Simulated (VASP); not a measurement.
Runs of VASP 6.6.1 on LaHg2. The structure is that of space group P-3m1 (No. 164), or close to it. The cells are those of the table. 

| cell | gap on the mesh (eV) | pressure (GPa) | largest force (eV/Å) |
| --- | --- | --- | --- |
| a = 4.893, b = 4.893, c = 3.601 Å, angles 90.0, 90.0, 120.0°, 3 atoms | none | (a) | 0.26 |
| a = 4.960, b = 4.960, c = 3.650 Å, angles 90.0, 90.0, 120.0°, 3 atoms | none | -0.5 | 0.24 |
| a = 5.025, b = 5.025, c = 3.698 Å, angles 90.0, 90.0, 120.0°, 3 atoms | none | (b) | 0.22 |
| a = 5.151, b = 5.151, c = 3.791 Å, angles 90.0, 90.0, 120.0°, 3 atoms | none | -6.0 | 0.18 |
| a = 5.089, b = 5.089, c = 3.745 Å, angles 90.0, 90.0, 120.0°, 3 atoms | none | -4.6 | 0.20 |
| a = 4.824, b = 4.824, c = 3.550 Å, angles 90.0, 90.0, 120.0°, 3 atoms | none | 6.3 | 0.28 |
| a = 4.753, b = 4.753, c = 3.498 Å, angles 90.0, 90.0, 120.0°, 3 atoms | none | 11.2 | 0.30 |

Alike in all rows: task single point; level PBEsol; potentials or basis VASP PAW PBE potentials, release 64 (La, Hg); no spin polarisation; k mesh 7 × 7 × 8; cutoff (eV) 520; smearing methfessel-paxton 0.15 eV.

Task: Fill in the values left out.

Result: (a) 2.4; (b) -2.9.

Caveats: the PAW data sets were made with another functional, which shifts forces and pressure a little; spin-orbit coupling is left out, which moves the levels of the heavy elements; the cell stands under tension (at least some runs); the stress differs along the axes, from 3 to 8 GPa (at least some runs); the stress differs along the axes, from 6 to 14 GPa (at least some runs).

A k mesh can miss the band edges, and the runs leave out spin-orbit coupling on Hg, La.

A gap of «none» marks levels without a gap at the run's occupations.

Cost: 7 timed runs behind this (PBEsol single point; inputs of 3 atoms) took 44 to 80 s of wall time each (median 69 s), on one MPI rank of Intel Xeon 8481C. Launch command: `mpirun -np 1 vasp_std > vasp.out`. The hosts were shared, so the times are rough.
